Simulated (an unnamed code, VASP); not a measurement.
**Two plane-wave programs on Ni**

```
Ni
1.0
     0.00000    1.77839    1.77839
     1.77839    0.00000    1.77839
     1.77839    1.77839    0.00000
Ni
1
Direct
  0.00000 0.00000 0.00000
```

Alike in both runs: task single point; functional LDA; k mesh 26 × 26 × 26; occupations fermi-dirac, width 0.05 eV; collinear spin.

|  | VASP | unnamed code |
| --- | --- | --- |
| version | VASP 6.6.1 | unnamed code |
| potentials or method | VASP PAW LDA potentials, release 64 (Ni), cutoff 520 eV | plane waves (420 eV) with PAW, scalar-relativistic |
| valence electrons in the cell | 10 | 18 |

```csv
,VASP,unnamed code,unnamed code less VASP
pressure (GPa),-22.0,-22.1,-0.10
net moment per atom (μB),0.59,0.62,+0.030
size of the moment on the site where the two differ most (μB),0.60,0.65,+0.052
```

LDA's correlation is that of Perdew and Zunger in VASP and of Perdew and Wang (1992) in the unnamed code. Site moments also hang on the region over which each program counts them. VASP's potentials hold 10 valence electrons a cell and the unnamed code's 18, so a difference there can come from the potentials and not from the codes.
